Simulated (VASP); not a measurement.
# TiSe in VASP: notebook, part 2 of 2

VASP 6.6.1. Earlier steps stand in the parts before.

**4. Single point, PBEsol, collinear spin, ferromagnetic start (atom 2 (Se) moved 0.08 Å along y)**

INCAR

```
SYSTEM = TiSe
PREC = Accurate
ENCUT = 520
EDIFF = 1E-6
ISMEAR = 0
SIGMA = 0.05
LREAL = .False.
LASPH = .True.
NELM = 150
ALGO = Normal
ISIF = 2
LWAVE = .False.
LCHARG = .False.
ISPIN = 2
MAGMOM = 0.79 0
LORBIT = 11
LMAXMIX = 4
GGA = PS
NBANDS = 20
```

KPOINTS

```
Automatic mesh
0
Gamma
  10 10 10
  0 0 0
```

POSCAR

```
TiSe
1.0
    0.0000000000      2.8505772220      2.8505772220
    2.8505772220      0.0000000000      2.8505772220
    2.8505772220      2.8505772220      0.0000000000
Ti Se
1 1
Direct
    0.0000000000      0.0000000000      0.0000000000
    0.2640322457      0.2359677543      0.2640322457
```

On the command line:

```sh
$ cat potpaw_PBE.64/Ti_sv/POTCAR potpaw_PBE.64/Se/POTCAR > POTCAR
$ mpirun -np 1 vasp_std > vasp.out
```

Run time: 4.3 min. Hardware: 1 thread of AMD EPYC 7R43 (Zen 3), shared host; peak memory 0.33 GiB.

Results (log left out):

```
Free energy                                           : -13.3539 eV
Pressure                                              : 0.4 GPa
Largest force                                         : 0.592 eV/Å
Net moment                                            : 0.98 μB per cell
Site moments                                          : Ti +0.80; Se -0.02 μB
Valence electrons inside the program's atomic spheres : Ti 10.28; Se 3.99
```

Forces in eV/Å, atoms in the order of the input:
```
Ti   0.000  0.592  0.000
Se   0.000 -0.592  0.000
```

Stress tensor (GPa, compression positive):
```
 0.59  0.00 -3.78
 0.00  0.07  0.00
-3.78  0.00  0.59
```

Levels at points of the mesh, in eV from the Fermi level:
Spin up:
```csv
k point,band 5,band 6,band 7,band 8,band 9,band 10,band 11,band 12,band 13,band 14
"(0.00, 0.00, 0.00)",-14.65,-4.27,-4.19,-4.08,-0.15,-0.14,0.94,3.15,3.41,3.57
"(0.50, 0.00, 0.00)",-13.99,-5.77,-3.92,-3.89,-0.01,0.14,0.16,1.66,1.78,3.43
"(0.00, 0.50, 0.00)",-14.02,-5.76,-4.07,-4.05,0.04,0.15,0.37,1.94,2.03,3.35
"(0.50, 0.50, 0.00)",-13.80,-5.84,-3.81,-3.79,-1.15,0.15,0.40,0.80,0.81,4.43
"(0.50, 0.00, 0.50)",-13.80,-5.84,-3.89,-3.70,-1.16,0.16,0.41,0.72,0.90,4.44
```
Spin down:
| k point | band 6 | band 7 | band 8 | band 9 | band 10 | band 11 |
| --- | --- | --- | --- | --- | --- | --- |
| (0.00, 0.00, 0.00) | -4.07 | -3.99 | -3.89 | 0.73 | 0.74 | 1.15 |
| (0.50, 0.00, 0.00) | -5.61 | -3.73 | -3.70 | 0.65 | 0.89 | 0.97 |
| (0.00, 0.50, 0.00) | -5.60 | -3.86 | -3.85 | 0.88 | 0.89 | 1.01 |
| (0.50, 0.50, 0.00) | -5.64 | -3.68 | -3.67 | -0.76 | 0.89 | 1.33 |
| (0.50, 0.00, 0.50) | -5.64 | -3.75 | -3.59 | -0.77 | 0.91 | 1.30 |

Caveat: the cell differs from its parent crystal (atom 2 (Se) moved 0.08 Å along y); the PAW data sets were made with another functional, which shifts forces and pressure a little.

**5. Single point, PBEsol, collinear spin, ferromagnetic start (volume scaled by 0.960)**

INCAR

```
SYSTEM = TiSe
ALGO = Normal
EDIFF = 1E-6
ENCUT = 520
GGA = PS
ISIF = 2
ISMEAR = 0
ISPIN = 2
LASPH = .TRUE.
LCHARG = .FALSE.
LMAXMIX = 4
LORBIT = 11
LREAL = .FALSE.
LWAVE = .FALSE.
MAGMOM = 0.76 0
NBANDS = 20
NELM = 150
PREC = Accurate
SIGMA = 0.05
```

KPOINTS

```
k-points
0
G
  10 10 10
  0 0 0
```

POSCAR

```
TiSe
1.0
    0.0000000000      2.8120511855      2.8120511855
    2.8120511855      0.0000000000      2.8120511855
    2.8120511855      2.8120511855      0.0000000000
Ti Se
1 1
Direct
    0.0000000000      0.0000000000      0.0000000000
    0.2500000000      0.2500000000      0.2500000000
```

Potentials or basis: VASP PAW PBE potentials, release 64 (Ti_sv, Se).

On the command line:

```sh
$ cat potpaw_PBE.64/Ti_sv/POTCAR potpaw_PBE.64/Se/POTCAR > POTCAR
$ mpirun -np 1 vasp_std > vasp.out
```

OUTCAR:

```text
SYSTEM = TiSe
   EDIFF = 1E-6
   ENCUT = 520
   GGA = PS
   ISIF = 2
   ISMEAR = 0
   ISPIN = 2
   LASPH = .TRUE.
   LORBIT = 11
   LREAL = .FALSE.
   NELM = 150
   PREC = Accurate

 ion  position               nearest neighbor table
   1  0.000  0.000  0.000-   2 2.44   2 2.44   2 2.44   2 2.44
   2  0.250  0.250  0.250-   1 2.44   1 2.44   1 2.44   1 2.44

  LATTYP: Found a face centered cubic cell.
 ALAT       =     5.6241023710

  Lattice vectors:

 A1 = (   0.0000000000,   2.8120511855,   2.8120511855)
 A2 = (   2.8120511855,   0.0000000000,   2.8120511855)
 A3 = (   2.8120511855,   2.8120511855,   0.0000000000)

Analysis of symmetry for initial positions (statically):
=====================================================================
 Subroutine PRICEL returns:
 Original cell was already a primitive cell.

 Routine SETGRP: Setting up the symmetry group for a
 face centered cubic supercell.

 Subroutine GETGRP returns: Found 24 space group operations
 (whereof 24 operations were pure point group operations)
 out of a pool of 48 trial point group operations.

The static configuration has the point symmetry T_d .

Analysis of symmetry for dynamics (positions and initial velocities):
=====================================================================
 Subroutine PRICEL returns:
 Original cell was already a primitive cell.

 Routine SETGRP: Setting up the symmetry group for a
 face centered cubic supercell.

 Subroutine GETGRP returns: Found 24 space group operations
 (whereof 24 operations were pure point group operations)
 out of a pool of 48 trial point group operations.

The dynamic configuration has the point symmetry T_d .

Analysis of structural, dynamic, and magnetic symmetry:
=====================================================================
 Subroutine PRICEL returns:
 Original cell was already a primitive cell.

 Routine SETGRP: Setting up the symmetry group for a
 face centered cubic supercell.

 Subroutine GETGRP returns: Found 24 space group operations
 (whereof 24 operations were pure point group operations)
 out of a pool of 48 trial point group operations.

The overall configuration has the point symmetry T_d .

 Subroutine INISYM returns: Found 24 space group operations
 (whereof 24 operations are pure point group operations),
 and found     1 'primitive' translations

----------------------------------------------------------------------------------------

                                     Primitive cell

  volume of cell :      44.4733

  direct lattice vectors                    reciprocal lattice vectors
     0.000000000  2.812051186  2.812051186    -0.177806152  0.177806152  0.177806152
     2.812051186  0.000000000  2.812051186     0.177806152 -0.177806152  0.177806152
     2.812051186  2.812051186  0.000000000     0.177806152  0.177806152 -0.177806152

  length of vectors
     3.976840925  3.976840925  3.976840925     0.307969289  0.307969289  0.307969289

  position of ions in fractional coordinates (direct lattice)
     0.000000000  0.000000000  0.000000000
     0.250000000  0.250000000  0.250000000

[... 66 lines left out ...]
 SYSTEM =  TiSe
   PREC   = accura    normal or accurate (medium, high low for compatibility)
   ISTART =      0    job   : 0-new  1-cont  2-samecut
   ICHARG =      2    charge: 1-file 2-atom 10-const
   ISPIN  =      2    spin polarized calculation?
   LNONCOLLINEAR =      F non collinear calculations
   LSORBIT =      F    spin-orbit coupling
   LASPH  =      T    aspherical Exc in radial PAW
   ENCUT  =  520.0 eV  38.22 Ry    6.18 a.u.   7.39  7.39  7.39*2*pi/ulx,y,z
   NELM   =    150;   NELMIN=  2; NELMDL= -5     # of ELM steps
   EDIFF  = 0.1E-05   stopping-criterion for ELM
   LREAL  =      F    real-space projection
   EDIFFG = 0.1E-04   stopping-criterion for IOM
   NSW    =      0    number of steps for IOM
   IBRION =     -1    ionic relax: 0-MD 1-quasi-New 2-CG
   NFREE  =      0    steps in history (QN), initial steepest desc. (CG)
   ISIF   =      2    stress and relaxation
   ISYM   =      2    0-nonsym 1-usesym 2-fastsym
   POTIM  = 0.5000    time-step for ionic-motion
   TEBEG  =    0.0;   TEEND  =   0.0 temperature during run
   PSTRESS=    0.0 pullay stress
   NELECT =      18.0000    total number of electrons
   NUPDOWN=      -1.0000    fix difference up-down
   EMIN   =  10.00;   EMAX   =-10.00  energy-range for DOS
   EFERMI =   0.00;   METHOD = LEGACY
   ISMEAR =     0;   SIGMA  =   0.05  broadening in eV -4-tet -1-fermi 0-gaus
   EFERMI_NEDOS =   21; number of points for ismear=-14 and -15
   IALGO  =     38    algorithm
   IMIX   =      4    mixing-type and parameters
     AMIX     =   0.40;   BMIX     =  1.00
     AMIX_MAG =   1.60;   BMIX_MAG =  1.00
  volume/ion in A,a.u.               =      22.24       150.06
  Fermi-wavevector in a.u.,A,eV,Ry     =   1.210967  2.288397 19.952155  1.466442
  Thomas-Fermi vector in A             =   2.346498
   LORBIT       =     11    0 simple, 1 ext, 2 COOP (PROOUT), +10 PAW based schemes
   GGA     = PS    functional components
   LHFCALC =     F    Hartree Fock is set to
   AEXX    =    0.0000 exact exchange contribution
   IVDW    =     0    specifies the selected vdW correction
   LEPSILON=     F    determine dielectric tensor
   LRPA    =     F    only Hartree local field effects (RPA)
 spin polarized calculation
 Gauss-broadening in eV      SIGMA  =   0.05
  energy-cutoff  :      520.00
  volume of cell :       44.47
 maximum number of plane-waves:      1243
 NGX is ok and might be reduce to    30
   NGX = 15   NGY = 15   NGZ = 15

 number of electron      18.0000006 magnetization       0.9104279

 Free energy of the ion-electron system (eV)
  ---------------------------------------------------
  ext. energy  EPLUGINS =         0.00000000
  ---------------------------------------------------
  free energy    TOTEN  =       -13.35654713 eV

  energy without entropy =      -13.35293989  energy(sigma->0) =      -13.35474351

 E-fermi :   5.8225     XC(G=0):  -9.9905

 val. band max:        5.8169938889   @ k =   0.4000   0.0000   0.0000
 cond. band min:       5.8377561345   @ k =  -0.4000   0.3000   0.0000
 fundamental gap:      0.0207622456
 Fermi energy:         5.8224601472

 spin component 1

 k-point     1 :       0.0000    0.0000    0.0000
  band No.  band energies     occupation
      1     -51.6399      1.00000
      2     -28.0497      1.00000
      3     -28.0497      1.00000
      4     -28.0497      1.00000
      5      -9.0114      1.00000
      6       1.5112      1.00000
[... 541 lines left out ...]
     19      17.9134      0.00000
     20      20.6836      0.00000

 [... further k-points ...]

 spin component 2

 k-point     1 :       0.0000    0.0000    0.0000
  band No.  band energies     occupation
      1     -50.9269      1.00000
      2     -27.3338      1.00000
      3     -27.3338      1.00000
      4     -27.3338      1.00000
      5      -8.9632      1.00000
      6       1.7027      1.00000
[... 541 lines left out ...]
     19      18.0704      0.00000
     20      20.9044      0.00000

 [... further k-points ...]

------------------------ aborting loop because EDIFF is reached ----------------------------------------

  FORCE on cell =-STRESS in cart. coord.  units (eV):
  Direction    XX          YY          ZZ          XY          YZ          ZX
  --------------------------------------------------------------------------------------
  -------------------------------------------------------------------------------------
  Total        0.9797885      0.9797885      0.9797885      0.0000000      0.0000000      0.0000000
  in kB       35.2974435     35.2974435     35.2974435      0.0000000      0.0000000      0.0000000
  external PRESSURE =      35.2974435 kB  Pullay stress =       0.0000000 kB

 VOLUME and BASIS-vectors are now :
 -----------------------------------------------------------------------------
  energy-cutoff  :      520.00
  volume of cell :       44.47
      direct lattice vectors                 reciprocal lattice vectors
     0.000000000  2.812051186  2.812051186    -0.177806152  0.177806152  0.177806152
     2.812051186  0.000000000  2.812051186     0.177806152 -0.177806152  0.177806152
     2.812051186  2.812051186  0.000000000     0.177806152  0.177806152 -0.177806152

 POSITION                                       TOTAL-FORCE (eV/Angst)
 -----------------------------------------------------------------------------------
      0.00000      0.00000      0.00000         0.000000     -0.000000      0.000000
      1.40603      1.40603      1.40603        -0.000000      0.000000     -0.000000
 -----------------------------------------------------------------------------------
    total drift:                                0.000000      0.000000      0.000000

  FREE ENERGIE OF THE ION-ELECTRON SYSTEM (eV)
  ---------------------------------------------------
  free  energy   TOTEN  =       -13.3565471327 eV

  energy  without entropy=      -13.3529398946  energy(sigma->0) =      -13.35474351

 total charge

# of ion       s       p       d       tot
------------------------------------------
    1        2.169   6.107   2.042  10.318
    2        1.437   2.514   0.071   4.022
--------------------------------------------------
tot          3.606   8.621   2.114  14.340

 magnetization (x)

# of ion       s       p       d       tot
------------------------------------------
    1        0.008   0.005   0.737   0.749
    2       -0.005  -0.036   0.025  -0.016
--------------------------------------------------
tot          0.003  -0.031   0.762   0.734
```

stdout:

```text
POSCAR found type information on POSCAR TiSe
 POSCAR found :  2 types and       2 ions
 scaLAPACK will be used
 -----------------------------------------------------------------------------
|                                                                             |
|                                                                             |
|     You enforced a specific xc type in the INCAR file but a different       |
|     I HOPE YOU KNOW WHAT YOU ARE DOING!                                     |
|                                                                             |
 -----------------------------------------------------------------------------

 LDA part: xc-table for (Slater+PW92), standard interpolation
 POSCAR, INCAR and KPOINTS ok, starting setup
 FFT: planning ... GRIDC
 FFT: planning ... GRID_SOFT
 FFT: planning ... GRID
 WAVECAR not read
 entering main loop
```

It took 45 s on 1 thread of AMD EPYC 9R45 (Zen 5), shared host; peak memory 0.2 GiB.

Results:

```yaml
Free_energy: -13.3565 eV
Pressure: 3.5 GPa
Net_moment: 0.91 μB per cell
Site_moments: Ti +0.75; Se -0.02 μB
Valence_electrons_inside_the_program's_atomic_spheres: Ti 10.32; Se 4.02
```

Caveat: the PAW data sets were made with another functional, which shifts forces and pressure a little.

**6. Single point, PBEsol, collinear spin, ferromagnetic start (volume scaled by 0.980)**

Changes to INCAR since step 5:

```diff
@@ -2,3 +2,3 @@
 ALGO = Normal
-EDIFF = 1E-6
+EDIFF = 1E-7
 ENCUT = 520
@@ -14,3 +14,3 @@
 LWAVE = .FALSE.
-MAGMOM = 0.76 0
+MAGMOM = 0.79 0
 NBANDS = 20
```

KPOINTS is that of step 5.

POSCAR

```
TiSe
1.0
    0.0000000000      2.8314452548      2.8314452548
    2.8314452548      0.0000000000      2.8314452548
    2.8314452548      2.8314452548      0.0000000000
Ti Se
1 1
Direct
    0.0000000000      0.0000000000      0.0000000000
    0.2500000000      0.2500000000      0.2500000000
```

Potentials or basis: VASP PAW PBE potentials, release 64 (Ti_sv, Se).

On the command line:

```sh
$ cat potpaw_PBE.64/Ti_sv/POTCAR potpaw_PBE.64/Se/POTCAR > POTCAR
$ mpirun -np 1 vasp_std > vasp.out
```

It took 44 s on 1 thread of AMD EPYC 9R45 (Zen 5), shared host; peak memory 0.2 GiB.

Results (log left out):

| Property | Result |
| --- | --- |
| Free energy | -13.3719 eV |
| Pressure | 1.8 GPa |
| Net moment | 0.93 μB per cell |
| Site moments | Ti +0.77; Se -0.02 μB |
| Valence electrons inside the program's atomic spheres | Ti 10.29; Se 4.01 |

Levels at points of the mesh, in eV from the Fermi level:
Spin up:
```csv
k point,band 5,band 6,band 7,band 8,band 9,band 10,band 11,band 12,band 13,band 14
"(0.00, 0.00, 0.00)",-14.75,-4.25,-4.25,-4.25,-0.15,-0.15,1.02,3.47,3.47,3.47
"(0.50, 0.00, 0.00)",-14.07,-5.85,-4.04,-4.04,0.10,0.10,0.25,1.90,1.90,3.45
"(0.50, 0.50, 0.00)",-13.86,-5.94,-3.84,-3.84,-1.20,0.16,0.43,0.82,0.82,4.55
```
Spin down:
```tsv
k point	band 6	band 7	band 8	band 9	band 10	band 11
(0.00, 0.00, 0.00)	-4.06	-4.06	-4.06	0.69	0.69	1.21
(0.50, 0.00, 0.00)	-5.70	-3.85	-3.85	0.76	0.90	0.90
(0.50, 0.50, 0.00)	-5.74	-3.72	-3.72	-0.85	0.87	1.33
```

Caveat: the PAW data sets were made with another functional, which shifts forces and pressure a little.

**7. Overview**

```tsv
cell	gap on the mesh (eV)	pressure (GPa)	moment (μB)
a = 4.031 Å, angles 60.0°, 2 atoms	none	0.4	0.98
a = 4.359 Å, angles 60.0°, 2 atoms	none	-8.3	2.00
a = 3.977 Å, angles 60.0°, 2 atoms	none	3.5	0.91
a = 4.004 Å, angles 60.0°, 2 atoms	none	1.8	0.93
```

Alike in all rows: task single point; level PBEsol; potentials or basis VASP PAW PBE potentials, release 64 (Ti_sv, Se); spin collinear, ferromagnetic start; k mesh 10 × 10 × 10; cutoff (eV) 520; smearing gaussian 0.05 eV.

Caveats: the PAW data sets were made with another functional, which shifts forces and pressure a little.

Total energies depend on the potentials used, so only differences within one code and one set of settings carry meaning.
